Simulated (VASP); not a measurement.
# CoPdO2 (R-3m) in VASP: further runs

Runs on CoPdO2. Level: PBE. Tasks: single point.

Program: VASP 6.6.1. These are calculated values, not measurements. Logs are shortened: lines on timing, memory, paths and dates and some standing lists are left out, and cuts for length are marked.

### 1 The cell of the first run

Symmetry: R-3m, No. 166, trigonal system. Conventional cell: a = 2.799 Å, b = 2.799 Å, c = 17.671 Å, α = 90.00°, β = 90.00°, γ = 120.00°. Within 2.5 Å of Co (site symmetry -3m) lie 6 O at 1.88 Å. Pd (site symmetry -3m) has 2 O at 1.98 Å within 2.6 Å. Within 2.6 Å of O (site symmetry 3m) lie 3 Co at 1.88 Å and 1 Pd at 1.98 Å and 3 O at 2.52 Å.

### 2 Single point, PBE

Input file INCAR:

```
  PREC = Accurate
  ENCUT = 520
  EDIFF = 1E-7
  ISMEAR = 0
  SIGMA = 0.1
  LREAL = False
  LASPH = True
  NELM = 60
  ALGO = Normal
  ISIF = 2
  LWAVE = False
  LCHARG = True
  GGA = PE
  LELF = True
  LVHAR = True
  NBANDS = 24
```

Input file KPOINTS:

```
Automatic mesh
0
Gamma
  18 18 18
```

Input file POSCAR:

```
CoPdO2
1.0
    1.3993737409      0.8079288060      5.8904240185
   -1.3993737409      0.8079288060      5.8904240185
    0.0000000000     -1.6158576120      5.8904240185
Co Pd O
1 1 2
Direct
    0.5000000000      0.5000000000      0.5000000000
    0.0000000000      0.0000000000      0.0000000000
    0.1121101103      0.1121101103      0.1121101103
    0.8878898897      0.8878898897      0.8878898897
```

Potentials or basis: VASP PAW PBE potentials, release 64 (Co, Pd, O).

Run with:

```bash
cat potpaw_PBE.64/Co/POTCAR potpaw_PBE.64/Pd/POTCAR potpaw_PBE.64/O/POTCAR > POTCAR
mpirun -np 1 vasp_std > vasp.out
```

OUTCAR:

```text
PREC = Accurate
   ENCUT = 520
   EDIFF = 1E-7
   ISMEAR = 0
   LREAL = False
   LASPH = True
   NELM = 60
   ISIF = 2
   GGA = PE

 ion  position               nearest neighbor table
   1  0.500  0.500  0.500-   3 1.88   4 1.88   3 1.88   3 1.88   4 1.88   4 1.88
   2  0.000  0.000  0.000-   3 1.98   4 1.98
   3  0.112  0.112  0.112-   1 1.88   1 1.88   1 1.88   2 1.98
   4  0.888  0.888  0.888-   1 1.88   1 1.88   1 1.88   2 1.98

  LATTYP: Found a trigonal (rhomboedric) cell.
 ALAT       =     6.1080349491
 COS(alpha) =     0.8950229391

  Lattice vectors:

 A1 = (   1.3993737409,   0.8079288060,   5.8904240185)
 A2 = (  -1.3993737409,   0.8079288060,   5.8904240185)
 A3 = (   0.0000000000,  -1.6158576120,   5.8904240185)

Analysis of symmetry for initial positions (statically):
=====================================================================
 Subroutine PRICEL returns:
 Original cell was already a primitive cell.

 Routine SETGRP: Setting up the symmetry group for a
 trigonal (rhombohedral) supercell.

 Subroutine GETGRP returns: Found 12 space group operations
 (whereof 12 operations were pure point group operations)
 out of a pool of 12 trial point group operations.

The static configuration has the point symmetry D_3d.

Analysis of symmetry for dynamics (positions and initial velocities):
=====================================================================
 Subroutine PRICEL returns:
 Original cell was already a primitive cell.

 Routine SETGRP: Setting up the symmetry group for a
 trigonal (rhombohedral) supercell.

 Subroutine GETGRP returns: Found 12 space group operations
 (whereof 12 operations were pure point group operations)
 out of a pool of 12 trial point group operations.

The dynamic configuration has the point symmetry D_3d.

 Subroutine INISYM returns: Found 12 space group operations
 (whereof 12 operations are pure point group operations),
 and found     1 'primitive' translations

----------------------------------------------------------------------------------------

                                     Primitive cell

  volume of cell :      39.9581

  direct lattice vectors                    reciprocal lattice vectors
     1.399373741  0.807928806  5.890424019     0.357302689  0.206288803  0.056589022
    -1.399373741  0.807928806  5.890424019    -0.357302689  0.206288803  0.056589022
     0.000000000 -1.615857612  5.890424019     0.000000000 -0.412577607  0.056589022

  length of vectors
     6.108034949  6.108034949  6.108034949     0.416440391  0.416440391  0.416440391

  position of ions in fractional coordinates (direct lattice)
     0.500000000  0.500000000  0.500000000
     0.000000000  0.000000000  0.000000000
     0.112110110  0.112110110  0.112110110
     0.887889890  0.887889890  0.887889890

  ion indices of the primitive-cell ions
   primitive index   ion index
                 1           1
                 2           2
                 3           3
                 4           4

----------------------------------------------------------------------------------------

 KPOINTS: Automatic mesh

Automatic generation of k-mesh.
 Grid dimensions read from file:
 generate k-points for:   18   18   18

 Generating k-lattice:

  Cartesian coordinates                     Fractional coordinates (reciprocal lattice)
     0.019850149  0.011460489  0.003143835     0.055555556  0.000000000  0.000000000
    -0.019850149  0.011460489  0.003143835     0.000000000  0.055555556  0.000000000
     0.000000000 -0.022920978  0.003143835     0.000000000  0.000000000  0.055555556

  Length of vectors
     0.023135577  0.023135577  0.023135577

  Shift w.r.t. Gamma in fractional coordinates (k-lattice)
     0.000000000  0.000000000  0.000000000

 Subroutine IBZKPT returns following result:
 ===========================================

 Found    580 irreducible k-points:

 Following reciprocal coordinates:
            Coordinates               Weight
  0.000000  0.000000  0.000000      1.000000
  0.055556 -0.000000  0.000000      6.000000
  0.111111 -0.000000  0.000000      6.000000
  0.166667 -0.000000  0.000000      6.000000
  0.222222 -0.000000  0.000000      6.000000
  0.277778 -0.000000  0.000000      6.000000
[... 16 lines left out ...]
 -0.277778  0.055556 -0.000000     12.000000
 -0.222222  0.055556  0.000000     12.000000
 [... further k-points ...]
   k-points           NKPTS =    580   k-points in BZ     NKDIM =    580   number of bands    NBANDS=     24
   number of dos      NEDOS =    301   number of ions     NIONS =      4
   total plane-waves  NPLWV = 110592
   dimension x,y,z NGX =    48 NGY =   48 NGZ =   48
   dimension x,y,z NGXF=    96 NGYF=   96 NGZF=   96
   ions per type =               1   1   2
   NGX,Y,Z   is equivalent  to a cutoff of  13.06, 13.06, 13.06 a.u.
   NGXF,Y,Z  is equivalent  to a cutoff of  26.13, 26.13, 26.13 a.u.
 SYSTEM =  unknown system
   PREC   = accura    normal or accurate (medium, high low for compatibility)
   ISTART =      0    job   : 0-new  1-cont  2-samecut
   ICHARG =      2    charge: 1-file 2-atom 10-const
   ISPIN  =      1    spin polarized calculation?
   LNONCOLLINEAR =      F non collinear calculations
   LSORBIT =      F    spin-orbit coupling
   LASPH  =      T    aspherical Exc in radial PAW
   ENCUT  =  520.0 eV  38.22 Ry    6.18 a.u.  11.36 11.36 11.36*2*pi/ulx,y,z
   NELM   =     60;   NELMIN=  2; NELMDL= -5     # of ELM steps
   EDIFF  = 0.1E-06   stopping-criterion for ELM
   LREAL  =      F    real-space projection
   EDIFFG = 0.1E-05   stopping-criterion for IOM
   NSW    =      0    number of steps for IOM
   IBRION =     -1    ionic relax: 0-MD 1-quasi-New 2-CG
   NFREE  =      0    steps in history (QN), initial steepest desc. (CG)
   ISIF   =      2    stress and relaxation
   ISYM   =      2    0-nonsym 1-usesym 2-fastsym
   POTIM  = 0.5000    time-step for ionic-motion
   TEBEG  =    0.0;   TEEND  =   0.0 temperature during run
   PSTRESS=    0.0 pullay stress
   NELECT =      31.0000    total number of electrons
   NUPDOWN=      -1.0000    fix difference up-down
   EMIN   =  10.00;   EMAX   =-10.00  energy-range for DOS
   EFERMI =   0.00;   METHOD = LEGACY
   ISMEAR =     0;   SIGMA  =   0.10  broadening in eV -4-tet -1-fermi 0-gaus
   EFERMI_NEDOS =   21; number of points for ismear=-14 and -15
   IALGO  =     38    algorithm
   IMIX   =      4    mixing-type and parameters
     AMIX     =   0.40;   BMIX     =  1.00
     AMIX_MAG =   1.60;   BMIX_MAG =  1.00
  volume/ion in A,a.u.               =       9.99        67.41
  Fermi-wavevector in a.u.,A,eV,Ry     =   1.504275  2.842667 30.787845  2.262843
  Thomas-Fermi vector in A             =   2.615276
   LORBIT       =      0    0 simple, 1 ext, 2 COOP (PROOUT), +10 PAW based schemes
   GGA     = PE    functional components
   LHFCALC =     F    Hartree Fock is set to
   AEXX    =    0.0000 exact exchange contribution
   IVDW    =     0    specifies the selected vdW correction
   LEPSILON=     F    determine dielectric tensor
   LRPA    =     F    only Hartree local field effects (RPA)
 non-spin polarized calculation
 Gauss-broadening in eV      SIGMA  =   0.10
  energy-cutoff  :      520.00
  volume of cell :       39.96
 maximum number of plane-waves:      1095
 NGX is ok and might be reduce to    48

 number of electron      31.0000003 magnetization

 Free energy of the ion-electron system (eV)
  ---------------------------------------------------
  ext. energy  EPLUGINS =         0.00000000
  ---------------------------------------------------
  free energy    TOTEN  =       -25.52288507 eV

  energy without entropy =      -25.51886840  energy(sigma->0) =      -25.52087673

 E-fermi :   8.3008     XC(G=0): -12.6542

 val. band max:        8.2845921682   @ k =  -0.3333   0.2778   0.2778
 cond. band min:       8.4535019691   @ k =   0.4444   0.3889   0.0000
 fundamental gap:      0.1689098010
 Fermi energy:         8.3008471977

 k-point     1 :       0.0000    0.0000    0.0000
  band No.  band energies     occupation
      1     -12.9517      2.00000
      2     -10.9940      2.00000
      3      -0.5591      2.00000
      4       2.0495      2.00000
      5       2.0495      2.00000
      6       3.0074      2.00000
[... 16 lines left out ...]
     23      25.7909      0.00000
     24      26.5684      0.00000

 k-point     2 :       0.0556   -0.0000    0.0000
  band No.  band energies     occupation
      1     -12.9134      2.00000
      2     -10.9907      2.00000
      3      -0.5165      2.00000
      4       1.9454      2.00000
      5       2.0689      2.00000
      6       3.0759      2.00000
[... 16 lines left out ...]
     23      25.7108      0.00000
     24      26.1393      0.00000

 k-point     3 :       0.1111   -0.0000    0.0000
  band No.  band energies     occupation
      1     -12.8016      2.00000
      2     -10.9819      2.00000
      3      -0.3928      2.00000
      4       1.6988      2.00000
      5       2.1248      2.00000
      6       3.2458      2.00000
[... 16 lines left out ...]
     23      25.1495      0.00000
     24      25.3768      0.00000
[... 514 lines left out ...]
 k-point    23 :      -0.2778    0.0556   -0.0000
  band No.  band energies     occupation
      1     -11.9873      2.00000
      2     -10.9458      2.00000
      3       0.3698      2.00000
      4       0.8531      2.00000
      5       2.1164      2.00000
      6       2.4934      2.00000
[... 16 lines left out ...]
     23      22.2976      0.00000
     24      23.8351      0.00000

 k-point    24 :      -0.2222    0.0556    0.0000
  band No.  band energies     occupation
      1     -12.2517      2.00000
      2     -10.9458      2.00000
      3       0.1496      2.00000
      4       1.0403      2.00000
      5       2.3017      2.00000
      6       2.6980      2.00000
[... 16 lines left out ...]
     23      22.8431      0.00000
     24      23.2276      0.00000

 [... further k-points ...]

------------------------ aborting loop because EDIFF is reached ----------------------------------------

  FORCE on cell =-STRESS in cart. coord.  units (eV):
  Direction    XX          YY          ZZ          XY          YZ          ZX
  --------------------------------------------------------------------------------------
  -------------------------------------------------------------------------------------
  Total        2.9917576      2.9917576      2.9826633      0.0000000      0.0000000     -0.0000000
  in kB      119.9588684    119.9588684    119.5942200      0.0000000      0.0000000     -0.0000000
  external PRESSURE =     119.8373190 kB  Pullay stress =       0.0000000 kB

 VOLUME and BASIS-vectors are now :
 -----------------------------------------------------------------------------
  energy-cutoff  :      520.00
  volume of cell :       39.96
      direct lattice vectors                 reciprocal lattice vectors
     1.399373741  0.807928806  5.890424019     0.357302689  0.206288803  0.056589022
    -1.399373741  0.807928806  5.890424019    -0.357302689  0.206288803  0.056589022
     0.000000000 -1.615857612  5.890424019     0.000000000 -0.412577607  0.056589022

 POSITION                                       TOTAL-FORCE (eV/Angst)
 -----------------------------------------------------------------------------------
      0.00000      0.00000      8.83564         0.000000     -0.000000      0.000000
      0.00000      0.00000      0.00000         0.000000      0.000000      0.000000
      0.00000      0.00000      1.98113         0.000000      0.000000     -0.052511
      0.00000      0.00000     15.69014         0.000000      0.000000      0.052511
 -----------------------------------------------------------------------------------
    total drift:                               -0.000000     -0.000000     -0.000000

  FREE ENERGIE OF THE ION-ELECTRON SYSTEM (eV)
  ---------------------------------------------------
  free  energy   TOTEN  =       -25.5228850661 eV

  energy  without entropy=      -25.5188683988  energy(sigma->0) =      -25.52087673
```

Run time: 26 min. Hardware: 1 thread of Intel Xeon 6975P-C (Granite Rapids), shared host; peak memory 0.78 GiB.

What came out:

```
Free energy            : -25.5229 eV
Pressure               : 12.0 GPa
Largest force          : 0.053 eV/Å
Band gap on the k mesh : zero (an odd number of electrons rules out a gap without spin polarisation)
```

Forces in eV/Å, atoms in the order of the input:
```
Co   0.000  0.000  0.000
Pd   0.000  0.000  0.000
O    0.000  0.000 -0.053
O    0.000  0.000  0.053
```

Levels at points of the mesh, in eV from the Fermi level:
| k point | band 12 | band 13 | band 14 | band 15 | band 16 | band 17 | band 18 | band 19 | band 20 | band 21 |
| --- | --- | --- | --- | --- | --- | --- | --- | --- | --- | --- |
| (0.00, 0.00, 0.00) | -1.76 | -1.76 | -1.50 | -1.50 | -1.08 | 2.18 | 2.18 | 3.13 | 6.56 | 9.70 |
| (0.50, 0.00, 0.00) | -1.36 | -1.02 | -0.74 | -0.29 | 0.89 | 1.46 | 1.74 | 3.54 | 8.63 | 10.95 |
| (0.50, 0.50, 0.00) | -1.65 | -1.02 | -0.79 | -0.29 | 0.24 | 2.07 | 2.24 | 3.56 | 9.44 | 9.89 |
| (0.50, 0.50, 0.50) | -1.66 | -1.66 | -0.77 | -0.77 | -0.56 | 1.86 | 1.86 | 4.29 | 5.47 | 9.53 |

Caveat: the cell stands under pressure; an odd number of electrons without spin polarisation forces a metal; a magnetic or distorted state may lie lower; the run has no spin polarisation; semilocal functionals often make such compounds metallic where correlation or magnetic order opens a gap, which also shifts bond lengths. Spin polarisation is off, so any magnetic state and its effect on volume and gap are missing.

[end of part 1 of 2]

The gap in the log of VASP goes by the Fermi energy; the results here count the filled bands.